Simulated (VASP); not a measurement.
Set up this calculation in VASP 6.6.1, as the native input.

```yaml
Task: relaxation of cell and atoms
Functional: PBE
Dispersion: D3(BJ)
Potentials_or_basis: VASP PAW PBE potentials, release 64 (K_sv, Cl)
Cutoff: 500 eV
k_mesh: 6 × 6 × 6
Occupations: gaussian, width 0.02 eV
Spin: no spin polarisation
Dipole_correction: no
Further_INCAR_settings: ALGO = Normal; EDIFF = 1e-07; IBRION = 2; EDIFFG = -0.005; NSW = 70; ISIF = 3
```

The structure of KCl lies in POSCAR:

```
KCl
1.0
    0.0000000000      3.1891817107      3.1891817107
    3.1891817107      0.0000000000      3.1891817107
    3.1891817107      3.1891817107      0.0000000000
K Cl
1 1
Direct
    0.0000000000      0.0000000000      0.0000000000
    0.5000000000      0.5000000000      0.5000000000
```

The input as run:

INCAR

```
PREC = Accurate ; ENCUT = 500
EDIFF = 1E-7 ; ISMEAR = 0
SIGMA = 0.02 ; LREAL = F
LASPH = T ; NELM = 120
ALGO = Normal ; ISIF = 3
LWAVE = F ; LCHARG = F
GGA = PE ; IVDW = 12
IBRION = 2 ; NSW = 70
EDIFFG = -0.005 ; GGA_COMPAT = F
NELMIN = 4
```

KPOINTS

```
Automatic mesh
0
Gamma
  6 6 6
```

Potentials or basis: VASP PAW PBE potentials, release 64 (K_sv, Cl).

Run with:

```console
$ cat potpaw_PBE.64/K_sv/POTCAR potpaw_PBE.64/Cl/POTCAR > POTCAR
$ mpirun -np 1 vasp_std > vasp.out
```

Results of the run:

* Relaxed volume: 30.77 Å³/atom
* Relaxed cell: a = 4.432 Å, b = 4.432 Å, c = 4.432 Å, α = 60.00°, β = 60.00°, γ = 60.00°
* Space group after relaxing (to 0.1 Å): Fm-3m (No. 225)
* Energy gained by relaxing: 4.9 meV/atom
* Ionic steps: 4
* Pressure after relaxing: 0.0 GPa
* Band gap on the k mesh: 5.23 eV
* Dispersion energy per atom: -0.196 eV

Run time: 46 s on 1 thread of Intel Xeon 8481C (shared host), peak memory 0.23 GiB.
